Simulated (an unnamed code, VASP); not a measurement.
## GaBAs2: VASP beside the unnamed code

```
B As Ga
1.0
     3.66763    0.00000    0.00000
     0.00000    7.44748    0.00000
     0.00000    0.00000    5.21847
B As Ga
2 4 2
Direct
  0.00000 0.60646 0.00747
  0.50000 0.39354 0.50747
  0.50000 0.59994 0.78229
  0.00000 0.40006 0.28229
  0.50000 0.15298 0.71018
  0.00000 0.84702 0.21018
  0.00000 0.13800 0.00006
  0.50000 0.86200 0.50006
```

Alike in both runs: task single point; functional PBE; k mesh 8 × 4 × 6; occupations fermi-dirac, width 0.02 eV; no spin polarisation.

|  | VASP | unnamed code |
| --- | --- | --- |
| version | VASP 6.6.1 | unnamed code |
| potentials or method | VASP PAW PBE potentials, release 64 (B, As, Ga_d) | plane waves, PAW |
| plane-wave cutoff (eV) | 500 | 420 |
| valence electrons in the cell | 52 | 92 |

|  | VASP | unnamed code | unnamed code less VASP |
| --- | --- | --- | --- |
| pressure (GPa) | 2.8 | 2.5 | -0.31 |
| rms of the force components (eV/Å) | 0.077 | 0.079 | +0.0019 |

VASP's potentials hold 52 valence electrons a cell and the unnamed code's 92, so a difference there can come from the potentials and not from the codes.

Run times:

- unnamed code: 25 s of wall time on 4 threads of an Arm Neoverse V2, started by `dft run input.yaml --threads 4 --pin off --max-ram 6451MiB --backend cpu --events-out ev --progress --plain --runs-dir out`.

Each run was timed once on a shared host, so it is rough. A time includes anything else that the run computed. The unnamed code was a development build. These times show the scale of the cost.
